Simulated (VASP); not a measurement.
# GdO (F-43m) in VASP: further runs, part 2 of 2

VASP 6.6.1. The steps go on from the part before.

**3. Single point, HSE06, collinear spin, ferromagnetic start**

POSCAR

```
GdO
1.0
    0.0000000000      2.7000000000      2.7000000000
    2.7000000000      0.0000000000      2.7000000000
    2.7000000000      2.7000000000      0.0000000000
Gd O
1 1
Direct
    0.0000000000      0.0000000000      0.0000000000
    0.7500000000      0.7500000000      0.7500000000
```

INCAR.step1

```
PREC     = Accurate       # precision mode
ENCUT    = 520            # plane-wave cutoff, eV
EDIFF    = 1E-5           # SCF threshold, eV
ISMEAR   = -1             # smearing method
SIGMA    = 0.05           # smearing width, eV
LREAL    = F              # projectors in reciprocal space
LASPH    = T              # aspherical terms in the spheres
NELM     = 150            # most SCF steps
ALGO     = Normal         # electronic algorithm
ISIF     = 2              # what is computed and relaxed
LWAVE    = T              # write WAVECAR
ISPIN    = 2              # spin polarisation
MAGMOM   = 7 0            # initial moments
LORBIT   = 11             # projections on sites
LMAXMIX  = 6              # l up to which the mixer works
NBANDS   = 23             # bands
GGA      = PE             # functional
KPAR     = 4
```

INCAR.step2

```
PREC     = Accurate       # precision mode
ENCUT    = 520            # plane-wave cutoff, eV
EDIFF    = 1E-6           # SCF threshold, eV
ISMEAR   = -1             # smearing method
SIGMA    = 0.05           # smearing width, eV
LREAL    = F              # projectors in reciprocal space
LASPH    = T              # aspherical terms in the spheres
NELM     = 150            # most SCF steps
ALGO     = Normal         # electronic algorithm
ISIF     = 2              # what is computed and relaxed
LWAVE    = F              # write WAVECAR
LCHARG   = T              # write CHGCAR
ISPIN    = 2              # spin polarisation
MAGMOM   = 7 0            # initial moments
LORBIT   = 11             # projections on sites
LMAXMIX  = 6              # l up to which the mixer works
GGA      = PE             # functional
LHFCALC  = T              # exact exchange
HFSCREEN = 0.2079         # screening, 1/A
PRECFOCK = Normal       
LVHAR    = T            
NBANDS   = 23             # bands
ISTART   = 1            
KPAR     = 4
```

KPOINTS

```
regular mesh
0
Gamma
  6 6 6
```

Potentials or basis: VASP PAW PBE potentials, release 64 (Gd, O).

Run with:

```bash
$ cat potpaw_PBE.64/Gd/POTCAR potpaw_PBE.64/O/POTCAR > POTCAR
$ cp INCAR.step1 INCAR
$ mpirun -np 4 vasp_std > vasp.out
$ cp INCAR.step2 INCAR
$ mpirun -np 4 vasp_std > vasp.out
```

OUTCAR:

```text
PREC = Accurate
   ENCUT = 520
   EDIFF = 1E-6
   ISMEAR = -1
   LREAL = F
   LASPH = T
   NELM = 150
   ISIF = 2
   ISPIN = 2
   LORBIT = 11
   GGA = PE
   LHFCALC = T
   HFSCREEN = 0.2079
   PRECFOCK = Normal
   ISTART = 1

 ion  position               nearest neighbor table
   1  0.000  0.000  0.000-   2 2.34   2 2.34   2 2.34   2 2.34
   2  0.750  0.750  0.750-   1 2.34   1 2.34   1 2.34   1 2.34

  LATTYP: Found a face centered cubic cell.
 ALAT       =     5.4000000000

  Lattice vectors:

 A1 = (   0.0000000000,   2.7000000000,   2.7000000000)
 A2 = (   2.7000000000,   0.0000000000,   2.7000000000)
 A3 = (   2.7000000000,   2.7000000000,   0.0000000000)

Analysis of symmetry for initial positions (statically):
=====================================================================
 Subroutine PRICEL returns:
[... 613 lines left out ...]
      1     -41.5297      1.00000
      2     -18.2941      1.00000
      3     -18.2941      1.00000
      4     -18.2941      1.00000
      5     -17.7171      1.00000
      6      -2.4894      1.00000
[... 405 lines left out ...]
     22      14.3041      0.00000
     23      15.7684      0.00000

------------------------ aborting loop because EDIFF is reached ----------------------------------------

  FORCE on cell =-STRESS in cart. coord.  units (eV):
  Direction    XX          YY          ZZ          XY          YZ          ZX
  --------------------------------------------------------------------------------------
  -------------------------------------------------------------------------------------
  Total       -0.5173981     -0.5173981     -0.5173981     -0.0000000     -0.0000000      0.0000000
  in kB      -21.0578534    -21.0578534    -21.0578534     -0.0000000     -0.0000000      0.0000000
  external PRESSURE =     -21.0578534 kB  Pullay stress =       0.0000000 kB

 VOLUME and BASIS-vectors are now :
 -----------------------------------------------------------------------------
  energy-cutoff  :      520.00
  volume of cell :       39.37
      direct lattice vectors                 reciprocal lattice vectors
     0.000000000  2.700000000  2.700000000    -0.185185185  0.185185185  0.185185185
     2.700000000  0.000000000  2.700000000     0.185185185 -0.185185185  0.185185185
     2.700000000  2.700000000  0.000000000     0.185185185  0.185185185 -0.185185185

 POSITION                                       TOTAL-FORCE (eV/Angst)
 -----------------------------------------------------------------------------------
      0.00000      0.00000      0.00000         0.000000      0.000000      0.000000
      4.05000      4.05000      4.05000        -0.000000     -0.000000     -0.000000
 -----------------------------------------------------------------------------------
    total drift:                               -0.000006     -0.000007     -0.000004

  FREE ENERGIE OF THE ION-ELECTRON SYSTEM (eV)
  ---------------------------------------------------
  free  energy   TOTEN  =       -36.2056218402 eV

  energy  without entropy=      -36.2046832611  energy(sigma->0) =      -36.20515255

 total charge

# of ion       s       p       d       f       tot
--------------------------------------------------
    1        2.031   5.667   0.466   6.977  15.140
    2        1.569   3.474   0.000   0.000   5.042
--------------------------------------------------
tot          3.600   9.140   0.466   6.977  20.183

 magnetization (x)

# of ion       s       p       d       f       tot
--------------------------------------------------
    1        0.007  -0.042   0.189   6.914   7.069
    2        0.008   0.022   0.000   0.000   0.030
--------------------------------------------------
tot          0.014  -0.019   0.189   6.914   7.098
```

OUTCAR.step1:

```text
PREC = Accurate
   ENCUT = 520
   EDIFF = 1E-5
   ISMEAR = -1
   LREAL = F
   LASPH = T
   NELM = 150
   ISIF = 2
[... 1071 lines left out ...]
 total charge

# of ion       s       p       d       f       tot
--------------------------------------------------
    1        2.032   5.634   0.475   7.074  15.215
    2        1.568   3.427   0.000   0.000   4.996
--------------------------------------------------
tot          3.600   9.061   0.475   7.074  20.211

 magnetization (x)

# of ion       s       p       d       f       tot
--------------------------------------------------
    1        0.000  -0.056   0.178   6.745   6.867
    2        0.002  -0.017   0.000   0.000  -0.015
--------------------------------------------------
tot          0.002  -0.073   0.178   6.745   6.852
```

OSZICAR.step1:

```text
N       E                     dE             d eps       ncg     rms          rms(c)
DAV:   1     0.155091999247E+03    0.15509E+03   -0.89734E+03  2155   0.552E+03
DAV:   2    -0.113647017052E+01   -0.15623E+03   -0.13565E+03  2143   0.481E+02
DAV:   3    -0.203064797675E+02   -0.19170E+02   -0.18757E+02  2180   0.118E+02
DAV:   4    -0.222708288279E+02   -0.19643E+01   -0.19480E+01  2769   0.262E+01
[... 10 lines left out ...]
DAV:  15    -0.220492870278E+02   -0.82467E-04   -0.49505E-03  2360   0.342E+00    0.373E-01
DAV:  16    -0.220494226578E+02   -0.13563E-03   -0.66248E-04  2497   0.232E-01    0.394E-01
DAV:  17    -0.220494361184E+02   -0.13461E-04   -0.73971E-05  2125   0.299E-01    0.257E-01
DAV:  18    -0.220494210747E+02    0.15044E-04   -0.26246E-04  2198   0.691E-01    0.405E-02
DAV:  19    -0.220494248523E+02   -0.37776E-05   -0.19561E-05  1895   0.594E-02
   1 F= -.22049425E+02 E0= -.22039193E+02  d E =-.204635E-01  mag=     7.5571
```

It took 28 min on 4 MPI ranks of Intel Xeon 6975P-C (Granite Rapids), shared host; peak memory 0.31 GiB.

What came out:

```yaml
Free_energy: -36.2056 eV
Pressure: -2.1 GPa
Band_gap_on_the_k_mesh: zero (filled and empty bands overlap)
Net_moment: 7.99 μB per cell
Site_moments: Gd +7.07; O +0.03 μB
Valence_electrons_inside_the_program's_atomic_spheres: Gd 15.14; O 5.04
```

Levels at points of the mesh, in eV from the Fermi level:
Spin up:
```
           k point  band 12  band 13  band 14  band 15  band 16  band 17  band 18  band 19  band 20  band 21
(0.00, 0.00, 0.00)    -8.31    -6.47    -6.47    -6.47    -2.75     3.33     3.33     5.19     5.19     5.19
(0.50, 0.00, 0.00)    -8.30    -6.30    -6.04    -6.04    -0.08     3.14     3.14     3.47     5.27     5.27
(0.50, 0.50, 0.00)    -8.32    -6.99    -5.30    -5.30    -1.32     1.60     5.01     5.23     5.23     8.01
```
Spin down:
| k point | band 4 | band 5 | band 6 | band 7 | band 8 | band 9 | band 10 | band 11 | band 12 | band 13 |
| --- | --- | --- | --- | --- | --- | --- | --- | --- | --- | --- |
| (0.00, 0.00, 0.00) | -22.15 | -21.57 | -6.34 | -6.34 | -6.34 | -0.55 | 3.56 | 3.56 | 3.56 | 3.92 |
| (0.50, 0.00, 0.00) | -22.26 | -19.97 | -5.91 | -5.91 | -5.88 | 2.09 | 3.10 | 3.42 | 3.42 | 3.82 |
| (0.50, 0.50, 0.00) | -22.43 | -19.57 | -6.89 | -5.17 | -5.17 | 1.61 | 2.12 | 3.62 | 3.70 | 3.70 |

Caveat: the PAW data sets were made with another functional, which shifts forces and pressure a little; spin-orbit coupling is left out, which moves the levels of the heavy elements; a cell with one magnetic atom can't hold antiferromagnetic order, which such compounds often take.

**4. Single point, PBE0, collinear spin, ferromagnetic start**

POSCAR is that of step 3.

INCAR.step1

```
SYSTEM = GdO
  PREC = Accurate
  ENCUT = 520
  EDIFF = 1E-5
  ISMEAR = -1
  SIGMA = 0.05
  LREAL = .FALSE.
  LASPH = .TRUE.
  NELM = 150
  ALGO = Normal
  ISIF = 2
  LWAVE = .TRUE.
  LCHARG = .FALSE.
  ISPIN = 2
  MAGMOM = 7 0
  LORBIT = 11
  LMAXMIX = 6
  NBANDS = 23
  GGA = PE
  KPAR = 4
```

INCAR.step2

```
SYSTEM = GdO
  PREC = Accurate
  ENCUT = 520
  EDIFF = 1E-6
  ISMEAR = -1
  SIGMA = 0.05
  LREAL = .FALSE.
  LASPH = .TRUE.
  NELM = 150
  ALGO = Normal
  ISIF = 2
  LWAVE = .FALSE.
  LCHARG = .FALSE.
  ISPIN = 2
  MAGMOM = 7 0
  LORBIT = 11
  LMAXMIX = 6
  GGA = PE
  LHFCALC = .TRUE.
  AEXX = 0.25
  PRECFOCK = Normal
  NBANDS = 23
  ISTART = 1
  KPAR = 4
```

KPOINTS

```
regular mesh
0
G
  6 6 6
  0 0 0
```

Potentials or basis: VASP PAW PBE potentials, release 64 (Gd, O).

Run with:

```bash
$ cat potpaw_PBE.64/Gd/POTCAR potpaw_PBE.64/O/POTCAR > POTCAR
$ cp INCAR.step1 INCAR
$ mpirun -np 4 vasp_std > vasp.out
$ cp INCAR.step2 INCAR
$ mpirun -np 4 vasp_std > vasp.out
```

OUTCAR:

```text
SYSTEM = GdO
   PREC = Accurate
   ENCUT = 520
   EDIFF = 1E-6
   ISMEAR = -1
   LREAL = .FALSE.
   LASPH = .TRUE.
   NELM = 150
   ISIF = 2
   ISPIN = 2
   LORBIT = 11
   GGA = PE
   LHFCALC = .TRUE.
   AEXX = 0.25
   PRECFOCK = Normal
   ISTART = 1

 ion  position               nearest neighbor table
   1  0.000  0.000  0.000-   2 2.34   2 2.34   2 2.34   2 2.34
   2  0.750  0.750  0.750-   1 2.34   1 2.34   1 2.34   1 2.34

  LATTYP: Found a face centered cubic cell.
 ALAT       =     5.4000000000

  Lattice vectors:

 A1 = (   0.0000000000,   2.7000000000,   2.7000000000)
 A2 = (   2.7000000000,   0.0000000000,   2.7000000000)
 A3 = (   2.7000000000,   2.7000000000,   0.0000000000)

Analysis of symmetry for initial positions (statically):
[... 614 lines left out ...]
  band No.  band energies     occupation
      1     -41.9489      1.00000
      2     -18.7079      1.00000
      3     -18.7079      1.00000
      4     -18.7079      1.00000
      5     -18.1246      1.00000
      6      -2.8896      1.00000
[... 405 lines left out ...]
     22      14.6884      0.00000
     23      16.1367      0.00000

------------------------ aborting loop because EDIFF is reached ----------------------------------------

  FORCE on cell =-STRESS in cart. coord.  units (eV):
  Direction    XX          YY          ZZ          XY          YZ          ZX
  --------------------------------------------------------------------------------------
  -------------------------------------------------------------------------------------
  Total       -0.5214576     -0.5214576     -0.5214576     -0.0000000      0.0000000     -0.0000000
  in kB      -21.2230750    -21.2230750    -21.2230750     -0.0000000      0.0000000     -0.0000000
  external PRESSURE =     -21.2230750 kB  Pullay stress =       0.0000000 kB

 VOLUME and BASIS-vectors are now :
 -----------------------------------------------------------------------------
  energy-cutoff  :      520.00
  volume of cell :       39.37
      direct lattice vectors                 reciprocal lattice vectors
     0.000000000  2.700000000  2.700000000    -0.185185185  0.185185185  0.185185185
     2.700000000  0.000000000  2.700000000     0.185185185 -0.185185185  0.185185185
     2.700000000  2.700000000  0.000000000     0.185185185  0.185185185 -0.185185185

 POSITION                                       TOTAL-FORCE (eV/Angst)
 -----------------------------------------------------------------------------------
      0.00000      0.00000      0.00000         0.000000     -0.000000      0.000000
      4.05000      4.05000      4.05000        -0.000000      0.000000     -0.000000
 -----------------------------------------------------------------------------------
    total drift:                               -0.000002      0.000010      0.000011

  FREE ENERGIE OF THE ION-ELECTRON SYSTEM (eV)
  ---------------------------------------------------
  free  energy   TOTEN  =       -38.4379794086 eV

  energy  without entropy=      -38.4373753324  energy(sigma->0) =      -38.43767737

 total charge

# of ion       s       p       d       f       tot
--------------------------------------------------
    1        2.031   5.668   0.462   6.977  15.138
    2        1.569   3.475   0.000   0.000   5.044
--------------------------------------------------
tot          3.600   9.143   0.462   6.977  20.182

 magnetization (x)

# of ion       s       p       d       f       tot
--------------------------------------------------
    1        0.007  -0.041   0.186   6.914   7.066
    2        0.008   0.025   0.000   0.000   0.033
--------------------------------------------------
tot          0.014  -0.016   0.186   6.914   7.099
```

It took 27 min on 4 MPI ranks of Intel Xeon 6975P-C (Granite Rapids), shared host; peak memory 0.22 GiB.

What came out:

| Quantity | Value |
| --- | --- |
| Free energy | -38.4380 eV |
| Pressure | -2.1 GPa |
| Band gap on the k mesh | zero (filled and empty bands overlap) |
| Net moment | 7.99 μB per cell |
| Site moments | Gd +7.07; O +0.03 μB |
| Valence electrons inside the program's atomic spheres | Gd 15.14; O 5.04 |

Caveat: the PAW data sets were made with another functional, which shifts forces and pressure a little; spin-orbit coupling is left out, which moves the levels of the heavy elements; a cell with one magnetic atom can't hold antiferromagnetic order, which such compounds often take.

**5. Overview**

```tsv
level	spin	k mesh	cutoff (eV)	second try	grid for exact exchange (PRECFOCK)	share of exact exchange	screening parameter	gap on the mesh (eV)	pressure (GPa)	moment (μB)
PBE	off	9 × 9 × 9	800	not_converged	-	-	-	none	-4.4	-
HSE06	collinear, ferromagnetic start	6 × 6 × 6	520	-	Normal	0.25	0.2079 1/Å	none	-2.1	7.99
PBE0	collinear, ferromagnetic start	6 × 6 × 6	520	-	Normal	0.25	-	none	-2.1	7.99
```

Alike in all rows: task single point; potentials or basis VASP PAW PBE potentials, release 64 (Gd, O); cell as given; smearing fermi-dirac 0.05 eV.

The pressure there spans -4.4 GPa (PBE) to -2.1 GPa (HSE06); a positive pressure means that this level wants a larger cell, a negative one a smaller.

Caveats: spin-orbit coupling is left out, which moves the levels of the heavy elements; the PAW data sets were made with another functional, which shifts forces and pressure a little (at least some runs); a cell with one magnetic atom can't hold antiferromagnetic order, which such compounds often take (at least some runs); the cell stands under tension (at least some runs); semilocal functionals describe open f shells poorly, which spoils levels, moments and volumes (at least some runs).

Total energies depend on the potentials used, so only differences within one code and one set of settings carry meaning.
